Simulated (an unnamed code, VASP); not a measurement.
# Cr: VASP beside the unnamed code

```xyz
1
Lattice="-1.4150 1.4150 1.4150 1.4150 -1.4150 1.4150 1.4150 1.4150 -1.4150" Properties=species:S:1:pos:R:3 pbc="T T T"
Cr    0.0000    0.0000    0.0000
```

Alike in both runs: task single point; functional r2SCAN; k mesh 15 × 15 × 15; occupations fermi-dirac, width 0.1 eV; no spin polarisation.

|  | VASP | unnamed code |
| --- | --- | --- |
| version | VASP 6.6.1 | unnamed code |
| potentials or method | VASP PAW PBE potentials, release 64 (Cr_pv) | plane waves (600 eV) with PAW, scalar-relativistic |
| plane-wave cutoff (eV) | 550 | 600 |
| valence electrons in the cell | 12 | 14 |

```csv
,VASP,unnamed code,unnamed code less VASP
pressure (GPa),0.6,0.0,-0.67
```

VASP's potentials were made for PBE, not for r2SCAN. VASP's potentials hold 12 valence electrons a cell and the unnamed code's 14, so a difference there can come from the potentials and not from the codes.

Time and hardware:

- unnamed code: 1.5 s of wall time on 2 threads of an Arm Neoverse V1, started by `dft run input.yaml --threads 2 --pin off --max-ram 5120MiB --backend cpu --events-out ev --progress --plain --runs-dir out`.

Each run was timed once on a shared host, so it is rough. A time includes anything else that the run computed. The unnamed code was a development build. These times show the scale of the cost.
